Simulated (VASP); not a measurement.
Here is a VASP 6.6.1 calculation.

INCAR

```
SYSTEM = TiS2
PREC     = Accurate       ! precision mode
ENCUT    = 400            ! plane-wave cutoff, eV
EDIFF    = 1E-6           ! SCF threshold, eV
ISMEAR   = 0              ! smearing method
SIGMA    = 0.04           ! smearing width, eV
LREAL    = .False.        ! projectors in reciprocal space
LASPH    = .True.         ! aspherical terms in the spheres
NELM     = 120            ! most SCF steps
ALGO     = Normal         ! electronic algorithm
ISIF     = 2              ! what is computed and relaxed
LWAVE    = .False.        ! write WAVECAR
LCHARG   = .False.        ! write CHGCAR
LDIPOL   = .True.       
IDIPOL   = 3            
DIPOL    = 0.5 0.5 0.639
GGA      = PS             ! functional
IVDW     = 13             ! dispersion correction
NBANDS   = 19             ! bands
GGA_COMPAT= .False.      
NELMDL   = -8
```

The input KPOINTS:

```
regular mesh
0
Gamma
  12 12 1
  0 0 0
```

POSCAR

```
TiS2
1.0
    3.2936230751      0.0000000000      0.0000000000
   -1.6468115375      2.8523612536      0.0000000000
    0.0000000000      0.0000000000     24.4200000000
S Ti
2 1
Direct
    0.6666666667      0.3333333333      0.5796158093
    0.0000000000      0.0000000000      0.6977471708
    0.3333333333      0.6666666667      0.6385164423
```

Potentials or basis: VASP PAW PBE potentials, release 64 (S, Ti_sv).

Launch:

```bash
$ cat potpaw_PBE.64/S/POTCAR potpaw_PBE.64/Ti_sv/POTCAR > POTCAR
$ mpirun -np 1 vasp_std > vasp.out
```

(1) Estimate the largest force.

(2) What does it give for the dispersion energy per atom?

(3) Predict the band gap on the k mesh.

## Answers

(1) 0.068 eV/Å.

(2) -0.116 eV.

(3) zero (bands 12 and 13 overlap by 0.38 eV).

Caveat: the PAW data sets were made with another functional, which shifts forces and pressure a little.

The PBEsol+D4 single point behind this (3 atoms in its input) took 1.7 min on one MPI rank of Intel Xeon 8481C. The host was shared with other jobs, which can slow a run.
